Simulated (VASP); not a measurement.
ScSi2, 3 atoms in the cell. Symmetry: P6/mmm, No. 191, hexagonal system. The conventional cell has a = 3.660 Å, b = 3.660 Å, c = 3.870 Å, α = 90.00°, β = 90.00°, γ = 120.00°. Sc (site symmetry 6/mmm) has 12 Si at 2.87 Å and 8 Sc at 3.66 to 3.87 Å within 3.9 Å. Si (site symmetry -6m2) has 3 Si at 2.11 Å and 6 Sc at 2.87 Å within 2.9 Å. 

| Quantity | Value |
| --- | --- |
| Program | VASP 6.6.1 |
| Task | single point |
| Functional | PBE |
| Dispersion | D3(BJ) |
| Potentials or basis | VASP PAW PBE potentials, release 64 (Sc_sv, Si) |
| Cutoff | 500 eV |
| k mesh | 8 × 8 × 7 |
| Occupations | fermi-dirac, width 0.1 eV |
| Spin | no spin polarisation |
| Hubbard terms | Sc d U = 6.0 eV |
| Dipole correction | no |
| Further INCAR settings | ALGO = Normal; EDIFF = 1e-06; NBANDS = 16 |

Potentials or basis: VASP PAW PBE potentials, release 64 (Sc_sv, Si).

The run is started by

```sh
$ cat potpaw_PBE.64/Sc_sv/POTCAR potpaw_PBE.64/Si/POTCAR > POTCAR
$ mpirun -np 1 vasp_std > vasp.out
```

Hardware: 1 thread of Intel(R) Xeon(R) Platinum 8488C (Sapphire Rapids), on a shared host.

Q: How long does it take, and how much memory?

A: Run time: 24 s on 1 thread of Intel(R) Xeon(R) Platinum 8488C (Sapphire Rapids), on a shared host, peak memory 0.17 GiB. Counts: scf iterations 14, k points 40.
